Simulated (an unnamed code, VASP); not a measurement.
**Two plane-wave programs on TiC**

```
Ti C
1.0
     0.00000    2.19646    2.16400
     2.19646    0.00000    2.16400
     2.19646    2.19646    0.00000
Ti C
1 1
Direct
  0.00000 0.00000 0.00000
  0.50000 0.50000 0.50000
```

Change from the starting cell: strain +0.015 along x and y, +0.000 along z, atoms carried along.

Alike in both runs: task single point; functional r2SCAN; k mesh 18 × 18 × 18; occupations gaussian, width 0.15 eV; no spin polarisation.

```csv
,VASP,unnamed code
version,VASP 6.6.1,unnamed code
potentials or method,"VASP PAW PBE potentials, release 64 (Ti_sv, C)","scalar-relativistic, plane waves, PAW"
plane-wave cutoff (eV),520,500
valence electrons in the cell,16,16
```

|  | VASP | unnamed code | unnamed code less VASP |
| --- | --- | --- | --- |
| gap on the k mesh at the Fermi level (eV) | none | none | - |
| pressure (GPa) | -6.4 | -7.3 | -0.89 |
| traceless stress, the component that is largest in VASP (GPa) | 3.60 | 3.55 | -0.057 |

VASP's potentials were made for PBE, not for r2SCAN. A gap of «none» marks a metal or a gap that the smearing closes.

How long it took:

- unnamed code: 12 s of wall time on 1 thread of an Intel Xeon at 2.7 GHz, started by `dft run input.yaml --threads 1 --pin off --max-ram 2560MiB --backend cpu --events-out ev --progress --plain --runs-dir out`.

Each time is that of a single run on a shared host, so it is rough. A run may also have computed things that aren't shown. The unnamed code was a development build. These times show the scale of the cost.
